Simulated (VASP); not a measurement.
# Al3Ni4F in VASP: notebook

Runs on Al3Ni4F. Level: PBEsol. Tasks: single point.

Program: VASP 6.6.1. These are calculated values, not measurements. Logs are shortened: lines on timing, memory, paths and dates and some standing lists are left out, and cuts for length are marked.

### Step 1. The cell of the first run

The cell holds a slab with vacuum, 8 atoms: a = 2.862 Å, b = 2.862 Å, c = 27.586 Å, α = 90.00°, β = 90.00°, γ = 90.00°.

### Step 2. Single point, PBEsol

INCAR

```
PREC     = Accurate       # precision mode
ENCUT    = 520            # plane-wave cutoff, eV
EDIFF    = 1E-6           # SCF threshold, eV
ISMEAR   = 0              # smearing method
SIGMA    = 0.1            # smearing width, eV
LREAL    = False          # projectors in reciprocal space
LASPH    = True           # aspherical terms in the spheres
NELM     = 60             # most SCF steps
ALGO     = Normal         # electronic algorithm
ISIF     = 2              # what is computed and relaxed
LWAVE    = False          # write WAVECAR
LCHARG   = False          # write CHGCAR
LDIPOL   = True         
IDIPOL   = 3            
DIPOL    = 0.5 0.5 0.489
GGA      = PS             # functional
NBANDS   = 38             # bands
```

KPOINTS

```
regular mesh
0
Gamma
  10 10 1
```

POSCAR

```
Al3Ni4F
1.0
    2.8621655520      0.0000000000      0.0000000000
    0.0000000000      2.8621655520      0.0000000000
    0.0000000000      0.0000000000     27.5864966560
Ni Al F
4 3 1
Direct
    0.5000000000      0.5000000000      0.3081217636
    0.5000000000      0.5000000000      0.4118741750
    0.5000000000      0.5000000000      0.5139105180
    0.5000000000      0.5000000000      0.6121109903
    0.0000000000      0.0000000000      0.3599979693
    0.0000000000      0.0000000000      0.4625545756
    0.0000000000      0.0000000000      0.5660867378
    0.5000000000      0.5000000000      0.6734854354
```

Potentials or basis: VASP PAW PBE potentials, release 64 (Ni, Al, F).

Run with:

```sh
cat potpaw_PBE.64/Ni/POTCAR potpaw_PBE.64/Al/POTCAR potpaw_PBE.64/F/POTCAR > POTCAR
mpirun -np 1 vasp_std > vasp.out
```

OUTCAR:

```text
PREC = Accurate
   ENCUT = 520
   EDIFF = 1E-6
   ISMEAR = 0
   LREAL = False
   LASPH = True
   NELM = 60
   ISIF = 2
   GGA = PS

 ion  position               nearest neighbor table
   1  0.500  0.500  0.308-   5 2.48   5 2.48   5 2.48   5 2.48   2 2.86
   2  0.500  0.500  0.412-   6 2.46   6 2.46   6 2.46   6 2.46   5 2.48   5 2.48   5 2.48   5 2.48
                             3 2.81   1 2.86
   3  0.500  0.500  0.514-   6 2.47   6 2.47   6 2.47   6 2.47   7 2.48   7 2.48   7 2.48   7 2.48
                             4 2.71   2 2.81
   4  0.500  0.500  0.612-   8 1.69   7 2.39   7 2.39   7 2.39   7 2.39   3 2.71
   5  0.000  0.000  0.360-   1 2.48   1 2.48   1 2.48   1 2.48   2 2.48   2 2.48   2 2.48   2 2.48
                             6 2.83
   6  0.000  0.000  0.463-   2 2.46   2 2.46   2 2.46   2 2.46   3 2.47   3 2.47   3 2.47   3 2.47
                             5 2.83   7 2.86
   7  0.000  0.000  0.566-   4 2.39   4 2.39   4 2.39   4 2.39   3 2.48   3 2.48   3 2.48   3 2.48
                             6 2.86
   8  0.500  0.500  0.673-   4 1.69

  LATTYP: Found a simple tetragonal cell.
 ALAT       =     2.8621655520
 C/A-ratio  =     9.6383301926

  Lattice vectors:

 A1 = (   2.8621655520,   0.0000000000,   0.0000000000)
 A2 = (   0.0000000000,   2.8621655520,   0.0000000000)
 A3 = (   0.0000000000,   0.0000000000,  27.5864966560)

Analysis of symmetry for initial positions (statically):
=====================================================================
 Subroutine PRICEL returns:
 Original cell was already a primitive cell.

 Routine SETGRP: Setting up the symmetry group for a
 simple tetragonal supercell.

 Subroutine GETGRP returns: Found  8 space group operations
 (whereof  8 operations were pure point group operations)
 out of a pool of 16 trial point group operations.

The static configuration has the point symmetry C_4v.

Analysis of symmetry for dynamics (positions and initial velocities):
=====================================================================
 Subroutine PRICEL returns:
 Original cell was already a primitive cell.

 Routine SETGRP: Setting up the symmetry group for a
 simple tetragonal supercell.

 Subroutine GETGRP returns: Found  8 space group operations
 (whereof  8 operations were pure point group operations)
 out of a pool of 16 trial point group operations.

The dynamic configuration has the point symmetry C_4v.

 Subroutine INISYM returns: Found  8 space group operations
 (whereof  8 operations are pure point group operations),
 and found     1 'primitive' translations

[... 119 lines left out ...]
   IALGO  =     38    algorithm
   IMIX   =      4    mixing-type and parameters
     AMIX     =   0.40;   BMIX     =  1.00
     AMIX_MAG =   1.60;   BMIX_MAG =  1.00
  volume/ion in A,a.u.               =      28.25       190.63
  Fermi-wavevector in a.u.,A,eV,Ry     =   1.028274  1.943156 14.386083  1.057347
  Thomas-Fermi vector in A             =   2.162262
   LORBIT       =      0    0 simple, 1 ext, 2 COOP (PROOUT), +10 PAW based schemes
   GGA     = PS    functional components
   LHFCALC =     F    Hartree Fock is set to
   AEXX    =    0.0000 exact exchange contribution
   IVDW    =     0    specifies the selected vdW correction
   LEPSILON=     F    determine dielectric tensor
   LRPA    =     F    only Hartree local field effects (RPA)
 non-spin polarized calculation
 Gauss-broadening in eV      SIGMA  =   0.10
  energy-cutoff  :      520.00
  volume of cell :      225.99
 maximum number of plane-waves:      6141
 NGX is ok and might be reduce to    24
   NGX = 11   NGY = 11   NGZ =103

 dipolmoment           0.000000      0.000000     -0.049682 electrons x Angstroem

 number of electron      56.0000022 magnetization

 dipolmoment           0.000000      0.000000      0.219449 electrons x Angstroem

 Free energy of the ion-electron system (eV)
  ---------------------------------------------------
  ext. energy  EPLUGINS =         0.00000000
  ---------------------------------------------------
  free energy    TOTEN  =       -42.71842283 eV

  energy without entropy =      -42.69352028  energy(sigma->0) =      -42.70597155

 E-fermi :  -0.8026     XC(G=0):  -5.5397

 val. band max:       -0.8061572991   @ k =   0.4000   0.3000   0.0000
 cond. band min:      -0.7669849371   @ k =   0.5000   0.2000   0.0000
 fundamental gap:      0.0391723620
 Fermi energy:        -0.8025876465

 k-point     1 :       0.0000    0.0000    0.0000
  band No.  band energies     occupation
      1     -22.0608      2.00000
      2     -11.7161      2.00000
      3     -10.5574      2.00000
      4      -8.8711      2.00000
      5      -6.7726      2.00000
      6      -5.1321      2.00000
[... 850 lines left out ...]
     37       2.4836      0.00000
     38       3.2111      0.00000

------------------------ aborting loop because EDIFF is reached ----------------------------------------

 vacuum level on the upper side and lower side of the slab       (xc-potential included)         2.368        -2.387

  FORCE on cell =-STRESS in cart. coord.  units (eV):
  Direction    XX          YY          ZZ          XY          YZ          ZX
  --------------------------------------------------------------------------------------
  -------------------------------------------------------------------------------------
  Total       -1.2729399     -1.2729399     -0.2752223      0.0000000      0.0000000     -0.0000000
  in kB       -9.0246928     -9.0246928     -1.9512288      0.0000000      0.0000000     -0.0000000
  external PRESSURE =      -6.6668714 kB  Pullay stress =       0.0000000 kB

 VOLUME and BASIS-vectors are now :
 -----------------------------------------------------------------------------
  energy-cutoff  :      520.00
  volume of cell :      225.99
      direct lattice vectors                 reciprocal lattice vectors
     2.862165552  0.000000000  0.000000000     0.349385800  0.000000000  0.000000000
     0.000000000  2.862165552  0.000000000     0.000000000  0.349385800  0.000000000
     0.000000000  0.000000000 27.586496656     0.000000000  0.000000000  0.036249619

 POSITION                                       TOTAL-FORCE (eV/Angst)
 -----------------------------------------------------------------------------------
      1.43108      1.43108      8.50000        -0.000000     -0.000000      0.700169
      1.43108      1.43108     11.36217        -0.000000     -0.000000      0.340904
      1.43108      1.43108     14.17699         0.000000      0.000000      0.002336
      1.43108      1.43108     16.88600        -0.000000     -0.000000     -0.093585
      0.00000      0.00000      9.93108        -0.000000     -0.000000     -1.052298
      0.00000      0.00000     12.76026        -0.000000     -0.000000     -0.002749
      0.00000      0.00000     15.61635        -0.000000     -0.000000      0.001595
      1.43108      1.43108     18.57910        -0.000000     -0.000000      0.103628
 -----------------------------------------------------------------------------------
    total drift:                                0.000000     -0.000000     -0.001361

  FREE ENERGIE OF THE ION-ELECTRON SYSTEM (eV)
  ---------------------------------------------------
  free  energy   TOTEN  =       -42.7184228264 eV

  energy  without entropy=      -42.6935202829  energy(sigma->0) =      -42.70597155

 vacuum level on the upper side and lower side of the slab         8.764         3.914
```

Run time: 10 min. Hardware: 1 thread of Intel Xeon 6975P-C, shared host; peak memory 0.44 GiB.

What came out:

```
Free energy            : -42.7184 eV
Largest force          : 1.052 eV/Å
Band gap on the k mesh : zero (band 28 reaches -0.41 eV, above the bottom of band 29 at -1.10 eV)
```

Forces in eV/Å, atoms in the order of the input:
```
Ni   0.000  0.000  0.700
Ni   0.000  0.000  0.341
Ni   0.000  0.000  0.002
Ni   0.000  0.000 -0.094
Al   0.000  0.000 -1.052
Al   0.000  0.000 -0.003
Al   0.000  0.000  0.002
F    0.000  0.000  0.104
```

Levels at points of the mesh, in eV from the Fermi level:
```tsv
k point	band 25	band 26	band 27	band 28	band 29	band 30	band 31	band 32
(0.00, 0.00, 0.00)	-0.66	-0.54	-0.40	-0.40	0.32	1.97	3.78	4.92
(0.50, 0.00, 0.00)	-0.76	-0.74	-0.69	-0.29	-0.19	-0.08	0.42	2.06
(0.50, 0.50, 0.00)	-0.16	0.06	0.39	0.39	1.55	1.81	2.15	2.32
```

Caveat: the PAW data sets were made with another functional, which shifts forces and pressure a little; the run has no spin polarisation. Spin polarisation is off, so any magnetic state and its effect on volume and gap are missing.

### Step 3. Single point, PBEsol

INCAR

```
ALGO = Normal ; DIPOL = 0.5 0.5 0.485
EDIFF = 1E-7 ; ENCUT = 520
GGA = PS ; IDIPOL = 3
ISIF = 2 ; ISMEAR = 0
LASPH = T ; LCHARG = F
LDIPOL = T ; LREAL = F
LWAVE = F ; NBANDS = 38
NELM = 100 ; PREC = Accurate
SIGMA = 0.1
```

KPOINTS

```
k-points
0
Gamma
  10 10 1
```

POSCAR

```
Al3Ni4F
1.0
    2.8621655520      0.0000000000      0.0000000000
    0.0000000000      2.8621655520      0.0000000000
    0.0000000000      0.0000000000     27.5864966560
Ni Al F
4 3 1
Direct
    0.5000000000      0.5000000000      0.3081217636
    0.5000000000      0.5000000000      0.4118741750
    0.5000000000      0.5000000000      0.5143263380
    0.5000000000      0.5000000000      0.6096109209
    0.0000000000      0.0000000000      0.3599979693
    0.0000000000      0.0000000000      0.4627097749
    0.0000000000      0.0000000000      0.5668039471
    0.0000000000      0.0000000000      0.6466711625
```

Potentials or basis: VASP PAW PBE potentials, release 64 (Ni, Al, F).

Run with:

```sh
cat potpaw_PBE.64/Ni/POTCAR potpaw_PBE.64/Al/POTCAR potpaw_PBE.64/F/POTCAR > POTCAR
mpirun -np 1 vasp_std > vasp.out
```

OUTCAR:

```text
EDIFF = 1E-7
   ENCUT = 520
   GGA = PS
   ISIF = 2
   ISMEAR = 0
   LASPH = T
   LREAL = F
   NELM = 100
   PREC = Accurate

 ion  position               nearest neighbor table
   1  0.500  0.500  0.308-   5 2.48   5 2.48   5 2.48   5 2.48   2 2.86
   2  0.500  0.500  0.412-   6 2.46   6 2.46   6 2.46   6 2.46   5 2.48   5 2.48   5 2.48   5 2.48
                             3 2.83   1 2.86
   3  0.500  0.500  0.514-   6 2.47   6 2.47   6 2.47   6 2.47   7 2.49   7 2.49   7 2.49   7 2.49
                             4 2.63   2 2.83
   4  0.500  0.500  0.610-   8 2.27   8 2.27   8 2.27   8 2.27   7 2.34   7 2.34   7 2.34   7 2.34
                             3 2.63
   5  0.000  0.000  0.360-   1 2.48   1 2.48   1 2.48   1 2.48   2 2.48   2 2.48   2 2.48   2 2.48
                             6 2.83
   6  0.000  0.000  0.463-   2 2.46   2 2.46   2 2.46   2 2.46   3 2.47   3 2.47   3 2.47   3 2.47
                             5 2.83   7 2.87
   7  0.000  0.000  0.567-   8 2.20   4 2.34   4 2.34   4 2.34   4 2.34   3 2.49   3 2.49   3 2.49
                             3 2.49   6 2.87
   8  0.000  0.000  0.647-   7 2.20   4 2.27   4 2.27   4 2.27   4 2.27

  LATTYP: Found a simple tetragonal cell.
[... 1061 lines left out ...]
     37       4.0171      0.00000
     38       4.3651      0.00000

------------------------ aborting loop because EDIFF is reached ----------------------------------------

 vacuum level on the upper side and lower side of the slab       (xc-potential included)         0.814        -1.124

  FORCE on cell =-STRESS in cart. coord.  units (eV):
  Direction    XX          YY          ZZ          XY          YZ          ZX
  --------------------------------------------------------------------------------------
  -------------------------------------------------------------------------------------
  Total       -0.5691882     -0.5691882     -0.5336095      0.0000000      0.0000000     -0.0000000
  in kB       -4.0353426     -4.0353426     -3.7831025      0.0000000      0.0000000     -0.0000000
  external PRESSURE =      -3.9512625 kB  Pullay stress =       0.0000000 kB

 VOLUME and BASIS-vectors are now :
 -----------------------------------------------------------------------------
  energy-cutoff  :      520.00
  volume of cell :      225.99
      direct lattice vectors                 reciprocal lattice vectors
     2.862165552  0.000000000  0.000000000     0.349385800  0.000000000  0.000000000
     0.000000000  2.862165552  0.000000000     0.000000000  0.349385800  0.000000000
     0.000000000  0.000000000 27.586496656     0.000000000  0.000000000  0.036249619

 POSITION                                       TOTAL-FORCE (eV/Angst)
 -----------------------------------------------------------------------------------
      1.43108      1.43108      8.50000         0.000000      0.000000      0.718695
      1.43108      1.43108     11.36217        -0.000000      0.000000      0.332470
      1.43108      1.43108     14.18846         0.000000      0.000000     -0.011826
      1.43108      1.43108     16.81703         0.000000     -0.000000      0.051460
      0.00000      0.00000      9.93108         0.000000      0.000000     -1.054236
      0.00000      0.00000     12.76454         0.000000      0.000000     -0.006286
      0.00000      0.00000     15.63614         0.000000      0.000000     -0.005425
      0.00000      0.00000     17.83939         0.000000      0.000000     -0.024851
 -----------------------------------------------------------------------------------
    total drift:                                0.000000     -0.000000      0.001005

  FREE ENERGIE OF THE ION-ELECTRON SYSTEM (eV)
  ---------------------------------------------------
  free  energy   TOTEN  =       -43.0761399867 eV

  energy  without entropy=      -43.0576382869  energy(sigma->0) =      -43.06688914

 vacuum level on the upper side and lower side of the slab         6.704         4.728
```

Run time: 12 min. Hardware: 1 thread of Intel Xeon 6975P-C, shared host; peak memory 0.44 GiB.

Results:

```
Free energy            : -43.0761 eV
Largest force          : 1.054 eV/Å
Band gap on the k mesh : zero (band 28 reaches 0.72 eV, above the bottom of band 29 at -0.06 eV)
```

Forces on the atoms (eV/Å):
```
Ni   0.000  0.000  0.719
Ni   0.000  0.000  0.332
Ni   0.000  0.000 -0.012
Ni   0.000  0.000  0.051
Al   0.000  0.000 -1.054
Al   0.000  0.000 -0.006
Al   0.000  0.000 -0.005
F    0.000  0.000 -0.025
```

Levels at points of the mesh, in eV from the Fermi level:
| k point | band 25 | band 26 | band 27 | band 28 | band 29 | band 30 | band 31 | band 32 |
| --- | --- | --- | --- | --- | --- | --- | --- | --- |
| (0.00, 0.00, 0.00) | -0.80 | -0.67 | -0.65 | -0.54 | 0.06 | 1.59 | 3.44 | 4.80 |
| (0.50, 0.00, 0.00) | -0.77 | -0.75 | -0.72 | -0.53 | -0.20 | -0.10 | 1.55 | 2.05 |
| (0.50, 0.50, 0.00) | -0.16 | -0.12 | 0.52 | 0.52 | 1.53 | 1.88 | 2.15 | 2.46 |

Caveat: the PAW data sets were made with another functional, which shifts forces and pressure a little; the run has no spin polarisation.
